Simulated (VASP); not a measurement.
TaH3Br:

```
Ta H Br
1.0
     3.94686    0.00000    0.00000
     0.00000    3.94686    0.00000
     0.00000    0.00000    3.94686
Ta H Br
1 3 1
Direct
  0.50000 0.50000 0.50000
  0.50000 0.50000 0.00000
  0.00000 0.50000 0.50000
  0.50000 0.00000 0.50000
  0.00000 0.00000 0.00000
```

The cell was generated, and may not be a known phase.

- Program: VASP 6.6.1
- Task: relaxation of cell and atoms
- Functional: PBE
- Potentials or basis: VASP PAW PBE potentials, release 64 (Ta_pv, H, Br)
- Cutoff: 500 eV
- k mesh: 4 × 4 × 4
- Occupations: gaussian, width 0.1 eV
- Spin: no spin polarisation

At the start: pressure -8.1 GPa; volume 12.30 Å³/atom.

Problem. Where does the relaxation end?

Solution. Over 3 steps the energy falls by 34.8 meV/atom and the volume is 11.04 Å³/atom (-10.2 %); space group Pm-3m (No. 221, to 0.1 Å) before and after.

Step by step:
```csv
step,energy change (eV),largest force (eV/Å),pressure (GPa),volume (Å³)
1,0.0000,0.0000,-8.06,61.48
2,-0.1693,0.0000,-1.56,56.14
3,-0.1741,0.0000,-0.08,55.22
```

Final structure:
```
Ta H Br
1.0
     3.80798    0.00000    0.00000
     0.00000    3.80798    0.00000
     0.00000    0.00000    3.80798
Ta H Br
1 3 1
Direct
  0.50000 0.50000 0.50000
  0.50000 0.50000 0.00000
  0.00000 0.50000 0.50000
  0.50000 0.00000 0.50000
  0.00000 0.00000 0.00000
```

Caveat: the k points lie up to 0.41 Å⁻¹ apart in the final cell, too coarse for converged energies and pressures of a metal; an odd number of electrons without spin polarisation forces a metal; a magnetic or distorted state may lie lower.

Timing: the PBE cell relaxation behind this (5 atoms in its input) took 50 s of wall time on one MPI rank of Intel Xeon 8481C. Command: `mpirun -np 1 vasp_std > vasp.out`. The host was shared with other jobs, which can slow a run.
